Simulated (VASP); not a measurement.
SrBrCl, 3 atoms in the cell. The cell holds a slab with vacuum, 3 atoms: a = 4.494 Å, b = 4.494 Å, c = 30.888 Å, α = 90.00°, β = 90.00°, γ = 120.00°. 

* Program: VASP 6.6.1
* Task: single point
* Functional: PBE
* Potentials or basis: VASP PAW PBE potentials, release 64 (Sr_sv, Cl, Br)
* Cutoff: 400 eV
* k mesh: 6 × 6 × 1
* Occupations: gaussian, width 0.01 eV
* Spin: no spin polarisation
* Dipole correction: yes
* Further INCAR settings: ALGO = Normal; EDIFF = 1e-06; NBANDS = 19; NELMDL = -8

Potentials or basis: VASP PAW PBE potentials, release 64 (Sr_sv, Cl, Br).

Command:

```console
$ cat potpaw_PBE.64/Sr_sv/POTCAR potpaw_PBE.64/Cl/POTCAR potpaw_PBE.64/Br/POTCAR > POTCAR
$ mpirun -np 1 vasp_std > vasp.out
```

Hardware: 1 thread of Intel Xeon 8481C (shared host).

How long does it take, and how much memory?

Run time: 2.3 min on 1 thread of Intel Xeon 8481C (shared host), peak memory 0.44 GiB. Counts: scf iterations 27, k points 7.
